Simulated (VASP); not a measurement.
Here is a VASP 6.6.1 calculation.

INCAR

```
SYSTEM = ScAl3N4
ALGO = Normal
EDIFF = 1E-6
ENCUT = 600
GGA = PE
GGA_COMPAT = .False.
ISIF = 2
ISMEAR = 0
LASPH = .True.
LCHARG = .False.
LREAL = .False.
LWAVE = .False.
NBANDS = 30
NELM = 120
PREC = Accurate
SIGMA = 0.15
```

The input KPOINTS:

```
k-points
0
Gamma
  4 4 3
  0 0 0
```

File POSCAR:

```
ScAl3N4
1.0
    5.8146490192     -1.6164560052     -0.0543532425
    5.8146490192      1.6164560052     -0.0543532425
   -2.6790088252      0.0000000000      4.9560815460
Sc Al N
1 3 4
Direct
    0.2556488762      0.2556488762      0.9253888986
    0.7503999521      0.7503999521      0.4145216463
    0.4963026539      0.4963026539      0.8254069933
    1.0032347312      1.0032347312      0.3395002128
    0.0508630650      0.0508630650      0.7198826585
    0.5560160908      0.5560160908      0.2193320938
    0.8175680887      0.8175680887      0.1718566091
    0.3079255820      0.3079255820      0.6220279475
```

Potentials or basis: VASP PAW PBE potentials, release 64 (Sc_sv, Al, N).

Launch:

```sh
$ cat potpaw_PBE.64/Sc_sv/POTCAR potpaw_PBE.64/Al/POTCAR potpaw_PBE.64/N/POTCAR > POTCAR
$ mpirun -np 1 vasp_std > vasp.out
```

Question: What does it give for the band gap on the k mesh?

Answer: 3.63 eV (least direct gap 3.67 eV).

Question: Estimate the pressure.

Answer: -0.3 GPa.

Question: Predict the largest force.

Answer: 0.119 eV/Å.

Stress tensor (GPa, compression positive):
```
-0.02  0.00  0.04
 0.00 -0.54  0.00
 0.04  0.00 -0.32
```

Caveat: the k points lie up to 0.51 Å⁻¹ apart. A k mesh can miss the band edges.

Time and hardware: the PBE single point behind this (8 atoms in its input) took 82 s of wall time on one MPI rank of Intel Xeon 8481C. The host was shared, so the time is rough.
